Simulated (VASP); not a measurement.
BW2, 6 atoms in the cell. Symmetry: I4/mcm, No. 140, tetragonal system. The conventional cell has a = 5.565 Å, b = 5.565 Å, c = 4.756 Å, α = 90.00°, β = 90.00°, γ = 90.00°. B (site symmetry 422) has 2 B at 2.38 Å and 8 W at 2.38 Å within 3.1 Å. W (site symmetry m2m) has 4 B at 2.38 Å and 11 W at 2.68 to 3.04 Å within 3.1 Å. 

* Program: VASP 6.6.1
* Task: relaxation of the atoms
* Functional: r2SCAN
* Potentials or basis: VASP PAW PBE potentials, release 64 (B, W_sv)
* Cutoff: 520 eV
* k mesh: 9 × 9 × 9
* Occupations: fermi-dirac, width 0.1 eV
* Spin: no spin polarisation
* Dipole correction: no
* Further INCAR settings: ALGO = Normal; EDIFF = 1e-06; IBRION = 2; EDIFFG = -0.01; NSW = 50

Potentials or basis: VASP PAW PBE potentials, release 64 (B, W_sv).

Launch:

```sh
$ cat potpaw_PBE.64/B/POTCAR potpaw_PBE.64/W_sv/POTCAR > POTCAR
$ cp INCAR.step1 INCAR
$ mpirun -np 4 vasp_std > vasp.out
$ cp INCAR.step2 INCAR
$ mpirun -np 4 vasp_std > vasp.out
```

Hardware: 4 MPI ranks on Intel(R) Xeon(R) 6975P-C (Granite Rapids), with other jobs on the host.

**Question.** How long does it take, and how much memory?

**Answer.** It took 120 s on 4 MPI ranks on Intel(R) Xeon(R) 6975P-C (Granite Rapids) (shared host), peak memory 0.33 GiB a rank. Counts: k points 75, ion steps 2.
